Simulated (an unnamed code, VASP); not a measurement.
**W: VASP beside the unnamed code**

The input INCAR:

```
PREC = Accurate
ENCUT = 520
EDIFF = 1E-6
ISMEAR = 0
SIGMA = 0.15
LREAL = F
LASPH = T
NELM = 100
ALGO = Fast
ISIF = 2
LWAVE = F
LCHARG = F
GGA = CA
NBANDS = 13
```

The input KPOINTS:

```
regular mesh
0
Gamma
  20 20 20
```

The input POSCAR:

```
W
1.0
   -1.5889334701      1.5523972520      1.5523972520
    1.5523972520     -1.5889334701      1.5523972520
    1.5523972520      1.5523972520     -1.5889334701
W
1
Direct
    0.0000000000      0.0000000000      0.0000000000
```

Input for the unnamed code:

```yaml
crystal:
  lattice:
    - [-1.5889334701, 1.552397252, 1.552397252]
    - [1.552397252, -1.5889334701, 1.552397252]
    - [1.552397252, 1.552397252, -1.5889334701]
  atoms:
    - { symbol: W, position: [0.0, 0.0, 0.0] }
basis:
  ecutwfc: 420
kpoints:
  mp_grid: { grid: [20, 20, 20] }
hamiltonian:
  xc: lda
  pseudopotentials: { kind: paw, paw: { folder: soft_1 } }
scf:
  occupations: { method: gaussian, width: 0.15 }
output:
  forces: true
  stress: true
  eigenvalues: true
```

Change from the starting cell: equal engineering shear yz, xz and xy -0.0233, equal normal strain along x, y and z -0.0100.

Alike in both runs: task single point; functional LDA; k mesh 20 × 20 × 20; occupations gaussian, width 0.15 eV; no spin polarisation.

|  | VASP | unnamed code |
| --- | --- | --- |
| version | VASP 6.6.1 | unnamed code |
| potentials or method | VASP PAW LDA potentials, release 64 (W_sv) | scalar-relativistic, plane waves, PAW |
| plane-wave cutoff (eV) | 520 | 420 |
| valence electrons in the cell | 14 | 14 |

|  | VASP | unnamed code | unnamed code less VASP |
| --- | --- | --- | --- |
| gap on the k mesh at the Fermi level (eV) | none | none | - |
| pressure (GPa) | 13.2 | 11.1 | -2.17 |
| traceless stress, the component that is largest in VASP (GPa) | 4.32 | 4.22 | -0.096 |

The unnamed code warns that its potentials were made for another functional, while VASP's fit it. LDA's correlation is that of Perdew and Zunger in VASP and of Perdew and Wang (1992) in the unnamed code. A gap of «none» marks a metal or a gap that the smearing closes.

Spin-orbit coupling is off throughout.

Run times:

- unnamed code: 8.9 s of wall time on 1 thread of an Arm Neoverse V1, started by `dft run input.yaml --threads 1 --pin off --max-ram 2048MiB --backend cpu --events-out ev --progress --plain --runs-dir out`.

Each run was timed once on a host shared with other jobs, which can slow it. A run may also have computed things that aren't shown. The unnamed code was a development build. These times show the scale of the cost.
